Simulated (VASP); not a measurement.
# H10C3 in VASP: relaxation of the atoms with r2SCAN+D3(BJ)

Aim: the relaxation of the atoms of H10C3 with r2SCAN+D3(BJ).

All numbers are computed with VASP 6.6.1; they aren't measurements. Logs are shortened: lines on timing, memory, paths and dates and some standing lists are left out, and cuts for length are marked.

## 1. The cell of the first run

The cell holds a disordered packing, 39 atoms: a = 7.192 Å, b = 7.192 Å, c = 7.192 Å, α = 90.00°, β = 90.00°, γ = 90.00°.

## 2. Relaxation of the atoms, r2SCAN+D3(BJ)

POSCAR

```
H10C3
1.0
    7.1919660000      0.0000000000      0.0000000000
    0.0000000000      7.1919660000      0.0000000000
    0.0000000000      0.0000000000      7.1919660000
C H
9 30
Direct
    0.3063874000      0.6646591000      0.8580844000
    0.2869910000      0.4964844000      0.9856329000
    0.6493743000      0.3236631000      0.4690040000
    0.8204704000      0.2423231000      0.3739382000
    0.2003264000      0.9316087000      0.5880684000
    0.1582429000      0.9407467000      0.3805279000
    0.5535875000      0.7989929000      0.3100118000
    0.7646868000      0.6896101000      0.7521870000
    0.2402200000      0.3968207000      0.4249610000
    0.4520731000      0.6912918000      0.8240794000
    0.2315972000      0.6434840000      0.7275163000
    0.2505701000      0.7899380000      0.9235032000
    0.1413053000      0.4698517000      1.0196380000
    0.3428083000      0.3712056000      0.9202141000
    0.3617811000      0.5176595000      1.1162011000
    0.5583105000      0.3924771000      0.3686947000
    0.5683374000      0.2153792000      0.5382689000
    0.6884676000      0.4263653000      0.5739514000
    0.9115342000      0.1735090000      0.4742475000
    0.7813771000      0.1396209000      0.2689908000
    0.9015073000      0.3506069000      0.3046733000
    0.1856610000      1.0681351000      0.6531485000
    0.1058175000      0.8361676000      0.6591250000
    0.3422160000      0.8834195000      0.6132704000
    0.1729084000      0.8042203000      0.3154478000
    0.0163534000      0.9889359000      0.3553259000
    0.2527518000      1.0361878000      0.3094712000
    0.6843289000      0.7372041000      0.2647953000
    0.4574842000      0.6893420000      0.3512005000
    0.4933819000      0.8787704000      0.1961413000
    0.5791552000      0.8906550000      0.4279102000
    0.6971923000      0.7692422000      0.8620000000
    0.8410215000      0.5738964000      0.8133346000
    0.8607307000      0.7791552000      0.6766029000
    0.6598028000      0.6361468000      0.6568104000
    0.2920088000      0.4092464000      0.5668032000
    0.1061973000      0.3261652000      0.4261379000
    0.3387050000      0.3169274000      0.3420549000
    0.2239689000      0.5349439000      0.3648481000
```

INCAR.step1

```
SYSTEM = H10C3
PREC     = Accurate       ! precision mode
ENCUT    = 710            ! plane-wave cutoff, eV
ISMEAR   = -1             ! smearing method
SIGMA    = 0.05           ! smearing width, eV
LREAL    = Auto         
LASPH    = .TRUE.         ! aspherical terms in the spheres
NELM     = 300            ! most SCF steps
GGA      = PE             ! functional
ALGO     = All            ! electronic algorithm
EDIFF    = 1E-5           ! SCF threshold, eV
LWAVE    = .TRUE.         ! write WAVECAR
LCHARG   = .FALSE.        ! write CHGCAR
GGA_COMPAT= .FALSE.      
IBRION   = 2              ! ionic algorithm
EDIFFG   = -0.01          ! ionic threshold
NELMIN   = 4            
NSW      = 100            ! ionic steps
ISEARCH  = 1
```

INCAR.step2

```
SYSTEM = H10C3
PREC     = Accurate       ! precision mode
ENCUT    = 710            ! plane-wave cutoff, eV
EDIFF    = 1E-7           ! SCF threshold, eV
ISMEAR   = -1             ! smearing method
SIGMA    = 0.05           ! smearing width, eV
LREAL    = Auto         
LASPH    = .TRUE.         ! aspherical terms in the spheres
NELM     = 300            ! most SCF steps
ALGO     = All            ! electronic algorithm
ISIF     = 2              ! what is computed and relaxed
LWAVE    = .FALSE.        ! write WAVECAR
LCHARG   = .FALSE.        ! write CHGCAR
METAGGA  = R2SCAN         ! meta-GGA
LMIXTAU  = .TRUE.       
IVDW     = 12             ! dispersion correction
VDW_S6   = 1.0          
VDW_S8   = 0.78981345   
VDW_A1   = 0.49484001   
VDW_A2   = 5.73083694   
IBRION   = 2              ! ionic algorithm
NSW      = 35             ! ionic steps
EDIFFG   = -0.3           ! ionic threshold
ISTART   = 1            
GGA_COMPAT= .FALSE.      
NELMIN   = 4            
ISEARCH  = 1
```

KPOINTS

```
regular mesh
0
G
  1 1 1
  0 0 0
```

Potentials or basis: VASP PAW PBE potentials, release 64 (C, H).

Command:

```bash
cat potpaw_PBE.64/C/POTCAR potpaw_PBE.64/H/POTCAR > POTCAR
cp INCAR.step1 INCAR
mpirun -np 4 vasp_gam > vasp.out
cp INCAR.step2 INCAR
mpirun -np 4 vasp_gam > vasp.out
```

OUTCAR:

```text
SYSTEM = H10C3
   PREC = Accurate
   ENCUT = 710
   EDIFF = 1E-7
   ISMEAR = -1
   LREAL = Auto
   LASPH = .TRUE.
   NELM = 300
   ISIF = 2
   METAGGA = R2SCAN
   IVDW = 12
   IBRION = 2
   NSW = 35
   EDIFFG = -0.3
   ISTART = 1
   NELMIN = 4
 IVDW          = 12

 ion  position               nearest neighbor table
   1  0.306  0.665  0.858-  10 1.09  11 1.09  12 1.09   2 1.52
   2  0.287  0.496  0.986-  14 1.09  13 1.09  15 1.09   1 1.52
   3  0.649  0.324  0.469-  16 1.09  18 1.09  17 1.09   4 1.52
   4  0.820  0.242  0.374-  19 1.09  20 1.09  21 1.09   3 1.52
   5  0.200  0.932  0.588-  22 1.09  23 1.09  24 1.09   6 1.52
   6  0.158  0.941  0.381-  25 1.09  26 1.09  27 1.09   5 1.52
   7  0.554  0.799  0.310-  30 1.09  29 1.09  31 1.09  28 1.09
   8  0.765  0.690  0.752-  35 1.09  32 1.09  33 1.09  34 1.09
   9  0.240  0.397  0.425-  38 1.09  37 1.09  39 1.09  36 1.09
  10  0.452  0.691  0.824-   1 1.09
  11  0.232  0.643  0.728-   1 1.09
  12  0.251  0.790  0.924-   1 1.09
  13  0.141  0.470  0.020-   2 1.09
  14  0.343  0.371  0.920-   2 1.09
  15  0.362  0.518  0.116-   2 1.09
[... 22 lines left out ...]
  38  0.339  0.317  0.342-   9 1.09
  39  0.224  0.535  0.365-   9 1.09

  LATTYP: Found a simple cubic cell.
 ALAT       =     7.1919660000

  Lattice vectors:

 A1 = (   7.1919660000,   0.0000000000,   0.0000000000)
 A2 = (   0.0000000000,   7.1919660000,   0.0000000000)
 A3 = (   0.0000000000,   0.0000000000,   7.1919660000)

Analysis of symmetry for initial positions (statically):
=====================================================================
 Subroutine PRICEL returns:
 Original cell was already a primitive cell.

 Routine SETGRP: Setting up the symmetry group for a
 simple cubic supercell.

 Subroutine GETGRP returns: Found  1 space group operations
 (whereof  1 operations were pure point group operations)
 out of a pool of 48 trial point group operations.

The static configuration has the point symmetry C_1 .

Analysis of symmetry for dynamics (positions and initial velocities):
=====================================================================
 Subroutine PRICEL returns:
 Original cell was already a primitive cell.

 Routine SETGRP: Setting up the symmetry group for a
 simple cubic supercell.

 Subroutine GETGRP returns: Found  1 space group operations
 (whereof  1 operations were pure point group operations)
 out of a pool of 48 trial point group operations.

The dynamic configuration has the point symmetry C_1 .

 Subroutine INISYM returns: Found  1 space group operations
 (whereof  1 operations are pure point group operations),
 and found     1 'primitive' translations

----------------------------------------------------------------------------------------

                                     Primitive cell

  volume of cell :     371.9999

  direct lattice vectors                    reciprocal lattice vectors
     7.191966000  0.000000000  0.000000000     0.139044039  0.000000000  0.000000000
     0.000000000  7.191966000  0.000000000     0.000000000  0.139044039  0.000000000
     0.000000000  0.000000000  7.191966000     0.000000000  0.000000000  0.139044039

  length of vectors
     7.191966000  7.191966000  7.191966000     0.139044039  0.139044039  0.139044039

  position of ions in fractional coordinates (direct lattice)
     0.306387400  0.664659100  0.858084400
     0.286991000  0.496484400  0.985632900
     0.649374300  0.323663100  0.469004000
     0.820470400  0.242323100  0.373938200
     0.200326400  0.931608700  0.588068400
     0.158242900  0.940746700  0.380527900
[... 31 lines left out ...]
     0.338705000  0.316927400  0.342054900
     0.223968900  0.534943900  0.364848100

  ion indices of the primitive-cell ions
   primitive index   ion index
                 1           1
                 2           2
                 3           3
                 4           4
                 5           5
                 6           6
[... 31 lines left out ...]
                38          38
                39          39

----------------------------------------------------------------------------------------

 KPOINTS: regular mesh

Automatic generation of k-mesh.
 Grid dimensions read from file:
 generate k-points for:    1    1    1

 Generating k-lattice:

  Cartesian coordinates                     Fractional coordinates (reciprocal lattice)
     0.139044039  0.000000000  0.000000000     1.000000000  0.000000000  0.000000000
     0.000000000  0.139044039  0.000000000     0.000000000  1.000000000  0.000000000
     0.000000000  0.000000000  0.139044039     0.000000000  0.000000000  1.000000000

  Length of vectors
     0.139044039  0.139044039  0.139044039

  Shift w.r.t. Gamma in fractional coordinates (k-lattice)
     0.000000000  0.000000000  0.000000000

 Subroutine IBZKPT returns following result:
 ===========================================

 Found      1 irreducible k-points:

 Following reciprocal coordinates:
            Coordinates               Weight
  0.000000  0.000000  0.000000      1.000000
   k-points           NKPTS =      1   k-points in BZ     NKDIM =      1   number of bands    NBANDS=     56
   number of dos      NEDOS =    301   number of ions     NIONS =     39
   total plane-waves  NPLWV = 262144
   dimension x,y,z NGX =    64 NGY =   64 NGZ =   64
   dimension x,y,z NGXF=   128 NGYF=  128 NGZF=  128
   ions per type =               9  30
   NGX,Y,Z   is equivalent  to a cutoff of  14.79, 14.79, 14.79 a.u.
   NGXF,Y,Z  is equivalent  to a cutoff of  29.59, 29.59, 29.59 a.u.
 SYSTEM =  H10C3
   PREC   = accura    normal or accurate (medium, high low for compatibility)
   ISTART =      1    job   : 0-new  1-cont  2-samecut
   ICHARG =      0    charge: 1-file 2-atom 10-const
   ISPIN  =      1    spin polarized calculation?
   LNONCOLLINEAR =      F non collinear calculations
   LSORBIT =      F    spin-orbit coupling
   LASPH  =      T    aspherical Exc in radial PAW
   ENCUT  =  710.0 eV  52.18 Ry    7.22 a.u.  15.63 15.63 15.63*2*pi/ulx,y,z
   NELM   =    300;   NELMIN=  4; NELMDL=  0     # of ELM steps
   EDIFF  = 0.1E-06   stopping-criterion for ELM
   LREAL  =      T    real-space projection
   EDIFFG = -.3E+00   stopping-criterion for IOM
   NSW    =     35    number of steps for IOM
   IBRION =      2    ionic relax: 0-MD 1-quasi-New 2-CG
   NFREE  =      1    steps in history (QN), initial steepest desc. (CG)
   ISIF   =      2    stress and relaxation
   ISYM   =      2    0-nonsym 1-usesym 2-fastsym
   POTIM  = 0.5000    time-step for ionic-motion
   TEBEG  =    0.0;   TEEND  =   0.0 temperature during run
   PSTRESS=    0.0 pullay stress
   NELECT =      66.0000    total number of electrons
   NUPDOWN=      -1.0000    fix difference up-down
   EMIN   =  10.00;   EMAX   =-10.00  energy-range for DOS
   EFERMI =   0.00;   METHOD = LEGACY
   ISMEAR =    -1;   SIGMA  =   0.05  broadening in eV -4-tet -1-fermi 0-gaus
   EFERMI_NEDOS =   21; number of points for ismear=-14 and -15
   IALGO  =     58    algorithm
   IMIX   =      4    mixing-type and parameters
     AMIX     =   0.40;   BMIX     =  1.00
     AMIX_MAG =   1.60;   BMIX_MAG =  1.00
  volume/ion in A,a.u.               =       9.54        64.37
  Fermi-wavevector in a.u.,A,eV,Ry     =   0.919903  1.738364 11.513533  0.846221
  Thomas-Fermi vector in A             =   2.045148
   LORBIT       =      0    0 simple, 1 ext, 2 COOP (PROOUT), +10 PAW based schemes
   METAGGA = R2SCAN    functional components
   LHFCALC =     F    Hartree Fock is set to
   AEXX    =    0.0000 exact exchange contribution
   IVDW    =    12    specifies the selected vdW correction
   LEPSILON=     F    determine dielectric tensor
   LRPA    =     F    only Hartree local field effects (RPA)
 conjugate gradient relaxation of ions
 non-spin polarized calculation
  energy-cutoff  :      710.00
  volume of cell :      372.00
 maximum number of plane-waves:      7984
 NGX is ok and might be reduce to    64

--------------------------------------- Ionic step        1  -------------------------------------------

 number of electron      65.9999997 magnetization

 Free energy of the ion-electron system (eV)
  ---------------------------------------------------
  ext. energy  EPLUGINS =         0.00000000
  ---------------------------------------------------
  free energy    TOTEN  =      -200.19965476 eV

  energy without entropy =     -200.19965476  energy(sigma->0) =     -200.19965476

------------------------ aborting loop because EDIFF is reached ----------------------------------------

 Edisp (eV)   -0.72713

 E8    (eV) :    -0.1123
[... 216 lines left out ...]
  FREE ENERGIE OF THE ION-ELECTRON SYSTEM (eV)
  ---------------------------------------------------
  free  energy   TOTEN  =      -201.0176815876 eV

  energy  without entropy=     -201.0176815875  energy(sigma->0) =     -201.01768159

[... ionic steps 4 to 19 ...]

--------------------------------------- Ionic step       20  -------------------------------------------

 number of electron      66.0000000 magnetization

------------------------ aborting loop because EDIFF is reached ----------------------------------------
[... 149 lines left out ...]
--------------------------------------- Ionic step       22  -------------------------------------------

 number of electron      66.0000001 magnetization

 Free energy of the ion-electron system (eV)
  ---------------------------------------------------
  ext. energy  EPLUGINS =         0.00000000
  ---------------------------------------------------
  free energy    TOTEN  =      -201.04023159 eV

  energy without entropy =     -201.04023159  energy(sigma->0) =     -201.04023159

 E-fermi :  -3.9366     XC(G=0):  -6.6699

 val. band max:       -5.1912736828   @ k =   0.0000   0.0000   0.0000
 cond. band min:       2.0922945570   @ k =   0.0000   0.0000   0.0000
 fundamental gap:      7.2835682398
 Fermi energy:        -3.9366385803

 k-point     1 :       0.0000    0.0000    0.0000
  band No.  band energies     occupation
      1     -17.0387      2.00000
      2     -16.7395      2.00000
      3     -16.6482      2.00000
      4     -15.3112      2.00000
      5     -15.1536      2.00000
      6     -15.1303      2.00000
[... 37 lines left out ...]
     44       5.5247      0.00000
     45       5.6935      0.00000
 [bands above 45 left out]

------------------------ aborting loop because EDIFF is reached ----------------------------------------

 Edisp (eV)   -0.72534

 E8    (eV) :    -0.1120
[... 62 lines left out ...]
  FREE ENERGIE OF THE ION-ELECTRON SYSTEM (eV)
  ---------------------------------------------------
  free  energy   TOTEN  =      -201.7655720493 eV

  energy  without entropy=     -201.7655720492  energy(sigma->0) =     -201.76557205

 reached required accuracy - stopping structural energy minimisation
```

Run time: 32 min. Hardware: 4 MPI ranks of AMD EPYC 9R45 (Zen 5), shared host; peak memory 0.3 GiB.

Results:

```yaml
Free_energy: -201.7656 eV
Energy_gained_by_relaxing: 21.5 meV/atom
Ionic_steps: 22
Pressure_after_relaxing: 1.8 GPa
Largest_force_after_relaxing: 0.282 eV/Å
Band_gap_on_the_k_mesh: 7.28 eV
Dispersion_energy_per_atom: -0.019 eV
```

Forces in eV/Å, atoms in the order of the input:
```
C   -0.006  0.059 -0.096
C   -0.016  0.143 -0.051
C    0.056  0.054 -0.047
C   -0.010  0.011  0.062
C   -0.027 -0.086  0.044
C    0.044 -0.046 -0.010
C    0.087 -0.026 -0.056
C    0.027  0.051 -0.035
C   -0.054  0.129  0.062
H    0.018 -0.008  0.114
H   -0.148 -0.068 -0.067
H    0.021 -0.083  0.194
H    0.155 -0.091 -0.089
H   -0.108  0.074  0.112
H   -0.006 -0.042 -0.120
H    0.016 -0.005 -0.107
H    0.152 -0.091  0.037
H   -0.060 -0.006  0.090
H   -0.071 -0.034 -0.052
H   -0.107  0.197 -0.086
H   -0.027 -0.129  0.011
H    0.019 -0.046 -0.092
H   -0.057 -0.052  0.005
H    0.269  0.003 -0.086
H   -0.054  0.092 -0.067
H    0.019 -0.168  0.046
H    0.104 -0.065  0.064
H    0.010 -0.036  0.004
H    0.018  0.020 -0.007
H    0.013 -0.014  0.000
H   -0.015 -0.013 -0.005
H   -0.017 -0.004  0.013
H    0.002 -0.044  0.057
H   -0.053 -0.033 -0.057
H    0.032  0.030  0.018
H    0.004  0.097  0.083
H   -0.118  0.105  0.128
H   -0.150 -0.022 -0.003
H    0.040  0.142 -0.014
```

Step by step:
| step | energy change (eV) | largest force (eV/Å) | pressure (GPa) |
| --- | --- | --- | --- |
| 1 | 0.0000 | 0.8310 | 1.94 |
| 2 | -0.0589 | 1.3828 | 3.60 |
| 3 | -0.0909 | 0.7192 | 2.96 |
| 4 | -0.1415 | 0.6966 | 4.22 |
| 5 | -0.1498 | 0.4619 | 3.87 |
| 6 | -0.2161 | 0.3722 | 3.55 |
| 7 | -0.2343 | 0.6791 | 3.28 |
| 8 | -0.2715 | 0.4176 | 2.99 |
| 9 | -0.3079 | 0.6113 | 2.34 |
| 10 | -0.3538 | 0.4502 | 2.26 |
| 11 | -0.4109 | 0.7471 | 2.05 |
| 12 | -0.4598 | 0.6125 | 2.12 |
| 13 | -0.5520 | 0.5877 | 2.29 |
| 14 | -0.4975 | 1.8144 | 2.54 |
| 15 | -0.5689 | 0.8752 | 2.39 |
| 16 | -0.6232 | 0.5243 | 2.39 |
| 17 | -0.6540 | 0.6363 | 2.37 |
| 18 | -0.7059 | 0.4582 | 2.26 |
| 19 | -0.7262 | 0.6949 | 2.13 |
| 20 | -0.7699 | 0.5259 | 2.03 |
| 21 | -0.8054 | 0.6381 | 1.79 |
| 22 | -0.8388 | 0.2820 | 1.75 |

Final structure:
```
C H
1.0
     7.19197    0.00000    0.00000
     0.00000    7.19197    0.00000
     0.00000    0.00000    7.19197
C H
9 30
Direct
  0.29457 0.63829 0.88138
  0.29078 0.46780 0.00563
  0.64169 0.31529 0.46501
  0.80499 0.23547 0.35992
  0.19192 0.97026 0.55711
  0.15382 0.93929 0.35146
  0.58334 0.79827 0.29817
  0.78305 0.71286 0.76306
  0.22537 0.40017 0.45268
  0.43584 0.67734 0.84504
  0.22271 0.61262 0.75111
  0.22824 0.76039 0.94295
  0.14926 0.43909 0.05470
  0.34377 0.34526 0.93141
  0.37733 0.48911 0.12821
  0.55905 0.40649 0.37813
  0.54737 0.20967 0.51939
  0.69151 0.39875 0.58105
  0.90451 0.17842 0.45890
  0.76735 0.12274 0.26538
  0.87673 0.34412 0.28101
  0.17591 0.11397 0.60147
  0.09875 0.88850 0.64296
  0.33071 0.92629 0.59720
  0.18422 0.79533 0.31327
  0.01008 0.96832 0.31559
  0.23755 0.02899 0.26218
  0.71343 0.73115 0.25915
  0.48580 0.69417 0.34778
  0.52406 0.86890 0.17825
  0.60923 0.89852 0.40818
  0.74503 0.79875 0.88174
  0.85018 0.58612 0.81113
  0.87921 0.78931 0.67565
  0.66081 0.67811 0.68173
  0.31787 0.40256 0.57130
  0.09515 0.33683 0.49082
  0.28964 0.31815 0.34426
  0.19883 0.53938 0.40248
```

Caveat: the k points lie up to 0.87 Å⁻¹ apart; the PAW data sets were made with another functional, which shifts forces and pressure a little; the relaxation stopped at a loose force limit of 0.3 eV/Å, so its end isn't a converged minimum.
